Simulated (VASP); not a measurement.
A run of VASP 6.6.1 is set up as follows.

File POSCAR:

```
Zn
1.0
    0.0000000000      1.9515891866      1.9515891866
    1.9515891866      0.0000000000      1.9515891866
    1.9515891866      1.9515891866      0.0000000000
Zn
1
Direct
    0.0000000000      0.0000000000      0.0000000000
```

INCAR.step1

```
SYSTEM = Zn
  ALGO = Normal
  EDIFF = 1E-5
  ENCUT = 520
  GGA = PE
  ISIF = 2
  ISMEAR = -1
  LASPH = .True.
  LREAL = .False.
  LWAVE = .True.
  NBANDS = 12
  NELM = 100
  PREC = Accurate
  SIGMA = 0.05
```

The input INCAR.step2:

```
SYSTEM = Zn
  AEXX = 0.25
  ALGO = Normal
  EDIFF = 1E-7
  ENCUT = 520
  GGA = PE
  ISIF = 2
  ISMEAR = -1
  ISTART = 1
  LASPH = .True.
  LCHARG = .True.
  LELF = .True.
  LHFCALC = .True.
  LREAL = .False.
  LVHAR = .True.
  LWAVE = .False.
  NBANDS = 12
  NELM = 100
  PREC = Accurate
  PRECFOCK = Normal
  SIGMA = 0.05
```

The input KPOINTS:

```
k-points
0
Gamma
  8 8 8
  0 0 0
```

Potentials or basis: VASP PAW PBE potentials, release 64 (Zn).

Command:

```sh
$ cat potpaw_PBE.64/Zn/POTCAR > POTCAR
$ cp INCAR.step1 INCAR
$ mpirun -np 1 vasp_std > vasp.out
$ cp INCAR.step2 INCAR
$ mpirun -np 1 vasp_std > vasp.out
```

What does it give for the band gap on the k mesh?

Zero (bands 6 and 7 overlap by 4.42 eV).

What does it give for the pressure?

1.6 GPa.

Caveat: the PAW data sets were made with another functional, which shifts forces and pressure a little.

Run time: the PBE0 single point behind this took 18 min of wall time on one MPI rank of Intel Xeon 6975P-C (Granite Rapids). The host was shared with other jobs.
